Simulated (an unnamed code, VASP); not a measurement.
# InSb in VASP and in the unnamed code

```
In Sb
1.0
     4.54650    0.00000    0.00000
     0.00000    6.42973    0.00000
     0.00000    0.00000    4.57852
In Sb
2 2
Cartesian
  0.0000 0.0000 0.0000
  2.2733 3.2149 2.2893
  0.0000 1.6074 2.2893
  2.2733 4.8223 0.0000
```

Alike in both runs: task single point; functional LDA; k mesh 4 × 4 × 4; occupations gaussian, width 0.1 eV; no spin polarisation.

|  | VASP | unnamed code |
| --- | --- | --- |
| version | VASP 6.6.1 | unnamed code |
| potentials or method | VASP PAW LDA potentials, release 64 (In_d, Sb), cutoff 500 eV | scalar-relativistic, plane waves, PAW |
| valence electrons in the cell | 36 | 56 |

The unnamed code gave:

* gap on the k mesh at the Fermi level (eV): none
* pressure (GPa): 0.3
* traceless stress, the component that is largest in VASP (GPa): 0.55
* rms of the force components (eV/Å): 0.033

**Question.** Estimate VASP's values.

**Answer.** gap on the k mesh at the Fermi level (eV): none; pressure (GPa): 0.4; traceless stress, the component that is largest in VASP (GPa): 0.55; rms of the force components (eV/Å): 0.034.

LDA's correlation is that of Perdew and Zunger in VASP and of Perdew and Wang (1992) in the unnamed code. Atom by atom the forces differ by 0.001 eV/Å (rms over components). A gap of «none» marks a metal or a gap that the smearing closes. VASP's potentials hold 36 valence electrons a cell and the unnamed code's 56, so a difference there can come from the potentials and not from the codes.

Neither program's run includes spin-orbit coupling.

Run times:

|  | VASP | unnamed code |
| --- | --- | --- |
| wall time | not given | 4.4 s |
| run on | 1 core | 4 threads |
| processor | Intel Xeon 6975P-C | Intel Xeon at 2.7 GHz |
| launch command | `mpirun -np 1 vasp_std > vasp.out` | `dft run input.yaml --threads 4 --pin off --max-ram 8192MiB --backend cpu --events-out ev --progress --plain --runs-dir out` |

Each time is that of a single run on a host shared with other jobs, which can slow it. A run may also have computed things that aren't shown. The unnamed code was a development build. These times show the scale of the cost.
